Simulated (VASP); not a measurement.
Runs of VASP 6.6.1 on Cu2O. The structure is that of space group Pn-3m (No. 224), or close to it. The cells are those of the table. 

| level | potentials or basis | U | cell | cutoff (eV) | gap on the mesh (eV) | pressure (GPa) |
| --- | --- | --- | --- | --- | --- | --- |
| r2SCAN+rVV10 | VASP PAW PBE potentials, release 64 (Cu, O) | - | a = 4.202 Å, 6 atoms | 660 | 0.85 | 3.8 |
| r2SCAN+rVV10 | VASP PAW PBE potentials, release 64 (Cu, O) | - | a = 4.344 Å, 6 atoms | 660 | 0.63 | -8.0 |
| r2SCAN+rVV10 | VASP PAW PBE potentials, release 64 (Cu, O) | - | a = 4.260 Å, 6 atoms | 660 | 0.75 | -1.8 |
| r2SCAN+D4 | VASP PAW PBE potentials, release 64 (Cu_sv_GW, O) | - | a = 4.173 Å, 6 atoms | 900 | 0.92 | (b) |
| r2SCAN+rVV10 | VASP PAW PBE potentials, release 64 (Cu, O) | - | a = 4.231 Å, 6 atoms | 660 | 0.80 | 0.8 |
| LDA+U | VASP PAW LDA potentials, release 64 (Cu_sv_GW, O) | Cu d U = 7.0 eV | a = 4.217 Å, 6 atoms | 820 | 0.92 | -5.1 |
| r2SCAN+rVV10 | VASP PAW PBE potentials, release 64 (Cu, O) | - | a = 4.288 Å, 6 atoms | 660 | 0.71 | -4.2 |
| r2SCAN+rVV10 | VASP PAW PBE potentials, release 64 (Cu, O) | - | a = 4.316 Å, 6 atoms | 660 | (a) | -6.2 |

Alike in all rows: task single point; no spin polarisation; k mesh 6 × 6 × 6; smearing fermi-dirac 0.05 eV.

Problem. Estimate the missing entries.

Solution. (a) 0.67; (b) 5.8.

Caveats: the PAW data sets were made with another functional, which shifts forces and pressure a little (at least some runs); the cell stands under tension (at least some runs); semilocal functionals underestimate gaps, and a narrow one can read as zero (at least some runs); the cell stands under pressure (at least some runs).

A k mesh can miss the band edges.

The runs don't all hold the same shells in valence.

Time and hardware: 8 timed runs behind this (inputs of 6 atoms) needed 2 to 15 min of wall time each (median 7.8 min), on one MPI rank of various AMD EPYC and Intel Xeon processors. For example: LDA+U single point, 2 min; r2SCAN+D4 single point, 15 min. Launch command: `mpirun -np 1 vasp_std > vasp.out`. Each time covers all that its run computed. The hosts were shared with other jobs.
